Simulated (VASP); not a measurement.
A run of VASP 6.6.1 is set up as follows.

INCAR

```
SYSTEM = SnTeS
ALGO = Normal
DIPOL = 0.5 0.5 0.299
EDIFF = 1E-7
EDIFFG = -0.005
ENCUT = 500
GGA = PS
GGA_COMPAT = .FALSE.
IBRION = 2
IDIPOL = 3
ISIF = 3
ISMEAR = -1
LASPH = .TRUE.
LATTICE_CONSTRAINTS = .TRUE. .TRUE. .FALSE.
LCHARG = .FALSE.
LDIPOL = .TRUE.
LREAL = .FALSE.
LWAVE = .FALSE.
NELM = 120
NELMDL = -8
NELMIN = 4
NSW = 80
PREC = Accurate
SIGMA = 0.02
```

File KPOINTS:

```
k-points
0
G
  12 12 1
  0 0 0
```

Contents of POSCAR:

```
SnTeS
1.0
    3.8970911940      0.0000000000      0.0000000000
   -1.9485455970      3.3749799749      0.0000000000
    0.0000000000      0.0000000000     30.1487448496
Sn S Te
1 1 1
Direct
    0.0000000000      0.0000000000      0.3036964753
    0.3333333333      0.6666666667      0.3508359060
    0.6666666667      0.3333333333      0.2410272891
```

Potentials or basis: VASP PAW PBE potentials, release 64 (Sn_d, S, Te).

Run with:

```sh
$ cat potpaw_PBE.64/Sn_d/POTCAR potpaw_PBE.64/S/POTCAR potpaw_PBE.64/Te/POTCAR > POTCAR
$ mpirun -np 1 vasp_std > vasp.out
```

(1) Estimate the band gap on the k mesh.

(2) What does it give for the relaxed cell?

(3) Predict the space group after relaxing (to 0.1 Å).

## Answers

(1) zero (bands 13 and 14 overlap by 0.58 eV).

(2) a = 3.828 Å, b = 3.828 Å, c = 30.149 Å, α = 90.00°, β = 90.00°, γ = 120.00°.

(3) P3m1 (No. 156).

Caveat: the relaxation moved the vacuum too, so the length across it says nothing of the material; spin-orbit coupling is left out, which moves the levels of the heavy elements.

Run time: the PBEsol cell relaxation behind this (3 atoms in its input) took 7.7 min of wall time on one MPI rank of AMD EPYC 9R45 (Zen 5). The host was shared with other jobs.
